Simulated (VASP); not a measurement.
# Ge (Fddd) in VASP: notebook

The runs below take Ge through single point, with PBEsol.

Program: VASP 6.6.1. These are calculated values, not measurements. Logs are shortened: lines on timing, memory, paths and dates and some standing lists are left out, and cuts for length are marked.

## 1. The cell of the first run

It takes space group Fddd (No. 70, orthorhombic). The conventional cell has a = 2.795 Å, b = 7.100 Å, c = 7.464 Å, α = 90.00°, β = 90.00°, γ = 90.00°. Within 3.5 Å of Ge (site symmetry 222) lie 10 Ge at 2.67 to 3.32 Å.

## 2. Single point, PBEsol (strain -0.0500 x Voigt [0, 0, 0, 0, 0, 1])

The input, INCAR:

```
PREC = Accurate
ENCUT = 520
EDIFF = 1E-7
ISMEAR = 0
SIGMA = 0.15
LREAL = F
LASPH = T
NELM = 100
ALGO = Normal
ISIF = 2
LWAVE = F
LCHARG = T
GGA = PS
LELF = T
LVHAR = T
NBANDS = 21
```

The input, KPOINTS:

```
Automatic mesh
0
Gamma
  20 20 20
```

The input, POSCAR:

```
Ge
1.0
   -2.6388519620      2.6388519620      1.3974126432
    2.6388519620     -2.6388519620      1.3974126432
    2.5101274760      2.5101274760     -1.3974126432
Ge
2
Direct
    0.2500000000      0.7500000000      0.5000000000
    0.5000000000      0.5000000000      0.0000000000
```

Potentials or basis: VASP PAW PBE potentials, release 64 (Ge_d).

Command:

```
cat potpaw_PBE.64/Ge_d/POTCAR > POTCAR
mpirun -np 1 vasp_std > vasp.out
```

OUTCAR:

```text
PREC = Accurate
   ENCUT = 520
   EDIFF = 1E-7
   ISMEAR = 0
   LREAL = F
   LASPH = T
   NELM = 100
   ISIF = 2
   GGA = PS

 ion  position               nearest neighbor table
   1  0.250  0.750  0.500-   2 2.67   2 2.67   2 2.67   2 2.67
   2  0.500  0.500  0.000-   1 2.67   1 2.67   1 2.67   1 2.67

  LATTYP: Found a face centered orthorhombic cell.
 ALAT       =     2.7948252864
 B/A-ratio  =     2.5403064278
 C/A-ratio  =     2.6705785524

  Lattice vectors:

 A1 = (  -0.1287244860,   5.1489794380,   0.0000000000)
 A2 = (  -2.6388519620,   2.6388519620,   1.3974126432)
 A3 = (   2.5101274760,   2.5101274760,   1.3974126432)

Analysis of symmetry for initial positions (statically):
=====================================================================
 Subroutine PRICEL returns:
 Original cell was already a primitive cell.

 Routine SETGRP: Setting up the symmetry group for a
 face centered orthorhombic supercell.

 Subroutine GETGRP returns: Found  8 space group operations
 (whereof  4 operations were pure point group operations)
 out of a pool of  8 trial point group operations.

The static configuration has the point symmetry D_2 .
 The point group associated with its full space group is D_2h.

Analysis of symmetry for dynamics (positions and initial velocities):
=====================================================================
 Subroutine PRICEL returns:
 Original cell was already a primitive cell.

 Routine SETGRP: Setting up the symmetry group for a
 face centered orthorhombic supercell.

 Subroutine GETGRP returns: Found  8 space group operations
 (whereof  4 operations were pure point group operations)
 out of a pool of  8 trial point group operations.

The dynamic configuration has the point symmetry D_2 .
 The point group associated with its full space group is D_2h.

 Subroutine INISYM returns: Found  8 space group operations
 (whereof  4 operations are pure point group operations),
 and found     1 'primitive' translations

----------------------------------------------------------------------------------------

                                     Primitive cell

  volume of cell :      37.0250

  direct lattice vectors                    reciprocal lattice vectors
    -2.638851962  2.638851962  1.397412643     0.004858368  0.194334703  0.357804119
     2.638851962 -2.638851962  1.397412643     0.194334703  0.004858368  0.357804119
[... 83 lines left out ...]
   ENCUT  =  520.0 eV  38.22 Ry    6.18 a.u.   7.41  7.41  7.09*2*pi/ulx,y,z
   NELM   =    100;   NELMIN=  2; NELMDL= -5     # of ELM steps
   EDIFF  = 0.1E-06   stopping-criterion for ELM
   LREAL  =      F    real-space projection
   EDIFFG = 0.1E-05   stopping-criterion for IOM
   NSW    =      0    number of steps for IOM
   IBRION =     -1    ionic relax: 0-MD 1-quasi-New 2-CG
   NFREE  =      0    steps in history (QN), initial steepest desc. (CG)
   ISIF   =      2    stress and relaxation
   ISYM   =      2    0-nonsym 1-usesym 2-fastsym
   POTIM  = 0.5000    time-step for ionic-motion
   TEBEG  =    0.0;   TEEND  =   0.0 temperature during run
   PSTRESS=    0.0 pullay stress
   NELECT =      28.0000    total number of electrons
   NUPDOWN=      -1.0000    fix difference up-down
   EMIN   =  10.00;   EMAX   =-10.00  energy-range for DOS
   EFERMI =   0.00;   METHOD = LEGACY
   ISMEAR =     0;   SIGMA  =   0.15  broadening in eV -4-tet -1-fermi 0-gaus
   EFERMI_NEDOS =   21; number of points for ismear=-14 and -15
   IALGO  =     38    algorithm
   IMIX   =      4    mixing-type and parameters
     AMIX     =   0.40;   BMIX     =  1.00
     AMIX_MAG =   1.60;   BMIX_MAG =  1.00
  volume/ion in A,a.u.               =      18.51       124.93
  Fermi-wavevector in a.u.,A,eV,Ry     =   1.491520  2.818564 30.267946  2.224631
  Thomas-Fermi vector in A             =   2.604164
   LORBIT       =      0    0 simple, 1 ext, 2 COOP (PROOUT), +10 PAW based schemes
   GGA     = PS    functional components
   LHFCALC =     F    Hartree Fock is set to
   AEXX    =    0.0000 exact exchange contribution
   IVDW    =     0    specifies the selected vdW correction
   LEPSILON=     F    determine dielectric tensor
   LRPA    =     F    only Hartree local field effects (RPA)
 non-spin polarized calculation
 Gauss-broadening in eV      SIGMA  =   0.15
  energy-cutoff  :      520.00
  volume of cell :       37.03
 maximum number of plane-waves:      1019
 NGX is ok and might be reduce to    30

 number of electron      27.9999990 magnetization

 Free energy of the ion-electron system (eV)
  ---------------------------------------------------
  ext. energy  EPLUGINS =         0.00000000
  ---------------------------------------------------
  free energy    TOTEN  =        -9.52480231 eV

  energy without entropy =       -9.51502399  energy(sigma->0) =       -9.51991315

 E-fermi :   6.6484     XC(G=0): -11.4736

 val. band max:        6.6476694911   @ k =  -0.0500  -0.3000   0.1500
 cond. band min:       6.6514465083   @ k =  -0.2000  -0.2500   0.1500
 fundamental gap:      0.0037770173
 Fermi energy:         6.6483602122

 k-point     1 :       0.0000    0.0000    0.0000
  band No.  band energies     occupation
      1     -18.0052      2.00000
      2     -17.9606      2.00000
      3     -17.9324      2.00000
      4     -17.9258      2.00000
      5     -17.8232      2.00000
      6     -17.8212      2.00000
[... 565 lines left out ...]
     20      15.3738      0.00000
     21      17.9245      0.00000

 [... further k-points ...]

------------------------ aborting loop because EDIFF is reached ----------------------------------------

  FORCE on cell =-STRESS in cart. coord.  units (eV):
  Direction    XX          YY          ZZ          XY          YZ          ZX
  --------------------------------------------------------------------------------------
  -------------------------------------------------------------------------------------
  Total       -0.2082712     -0.2082712     -0.0386168      0.5840043     -0.0000000      0.0000000
  in kB       -9.0124813     -9.0124813     -1.6710580     25.2715084     -0.0000000      0.0000000
  external PRESSURE =      -6.5653402 kB  Pullay stress =       0.0000000 kB

 VOLUME and BASIS-vectors are now :
 -----------------------------------------------------------------------------
  energy-cutoff  :      520.00
  volume of cell :       37.03
      direct lattice vectors                 reciprocal lattice vectors
    -2.638851962  2.638851962  1.397412643     0.004858368  0.194334703  0.357804119
     2.638851962 -2.638851962  1.397412643     0.194334703  0.004858368  0.357804119
     2.510127476  2.510127476 -1.397412643     0.199193071  0.199193071  0.000000000

 POSITION                                       TOTAL-FORCE (eV/Angst)
 -----------------------------------------------------------------------------------
      2.57449     -0.06436      0.69871         0.000000     -0.000000     -0.000000
      0.00000      0.00000      1.39741        -0.000000      0.000000      0.000000
 -----------------------------------------------------------------------------------
    total drift:                                0.000000     -0.000000      0.000000

  FREE ENERGIE OF THE ION-ELECTRON SYSTEM (eV)
  ---------------------------------------------------
  free  energy   TOTEN  =        -9.5248023146 eV

  energy  without entropy=       -9.5150239918  energy(sigma->0) =       -9.51991315
```

stdout:

```text
POSCAR found type information on POSCAR Ge
 POSCAR found :  1 types and       2 ions
 scaLAPACK will be used
 -----------------------------------------------------------------------------
|                                                                             |
|                                                                             |
|     You enforced a specific xc type in the INCAR file but a different       |
|     I HOPE YOU KNOW WHAT YOU ARE DOING!                                     |
|                                                                             |
 -----------------------------------------------------------------------------

 LDA part: xc-table for (Slater+PW92), standard interpolation
 POSCAR, INCAR and KPOINTS ok, starting setup
 FFT: planning ... GRIDC
 FFT: planning ... GRID_SOFT
 FFT: planning ... GRID
 WAVECAR not read
 entering main loop
```

It took 12 min on 1 thread of AMD EPYC 7R43 (Zen 3), shared host; peak memory 0.7 GiB.

What came out:

- Free energy: -9.5248 eV
- Pressure: -0.7 GPa
- Band gap on the k mesh: zero (bands 14 and 15 overlap by 5.39 eV)

Caveat: the cell differs from its parent crystal (strain -0.0500 x Voigt [0, 0, 0, 0, 0, 1]); the PAW data sets were made with another functional, which shifts forces and pressure a little.

(Part 1 of 2 ends here.)
